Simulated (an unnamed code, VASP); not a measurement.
## One calculation of ScAs4, two programs

```
Sc As
1.0
    -3.69928    3.69928    1.83036
     3.69928   -3.69928    1.83036
     3.69928    3.69928   -1.83036
Sc As
1 4
Direct
  0.00000 0.00000 0.00000
  0.35519 0.19852 0.55371
  0.64481 0.80148 0.44629
  0.80148 0.35519 0.15667
  0.19852 0.64481 0.84333
```

Change from the starting cell: species swapped into the VAu4 type (I4/m, No. 87).

Alike in both runs: task relaxation of cell and atoms; functional PBE; k mesh 12 × 12 × 12; occupations gaussian, width 0.1 eV; no spin polarisation.

|  | VASP | unnamed code |
| --- | --- | --- |
| version | VASP 6.6.1 | unnamed code |
| potentials or method | VASP PAW PBE potentials, release 64 (Sc_sv, As) | scalar-relativistic, plane waves, PAW |
| plane-wave cutoff (eV) | 500 | 420 |
| valence electrons in the cell | 31 | 71 |

|  | VASP | unnamed code | unnamed code less VASP |
| --- | --- | --- | --- |
| gap on the k mesh at the Fermi level, each at its own relaxed structure (eV) | none | none | - |
| relaxed volume (Å³/atom) | 20.07 | 20.04 | -0.031 |
| relaxed length of the cell vector where the two differ most in proportion (Å) | 5.551 | 5.549 | -0.0023 |

A gap of «none» marks a metal or a gap that the smearing closes. VASP's potentials hold 31 valence electrons a cell and the unnamed code's 71, so a difference there can come from the potentials and not from the codes.

How long it took:

- unnamed code: 12 min of wall time on 1 thread of an Intel Xeon at 2.5 GHz (Skylake/Cascade Lake), started by `dft run input.yaml --threads 1 --pin off --max-ram 2560MiB --backend cpu --events-out ev --progress --plain --runs-dir out`.

Each time is that of a single run on a shared host, so it is rough. The unnamed code's time covers its whole relaxation, of 5 steps. The unnamed code was a development build.
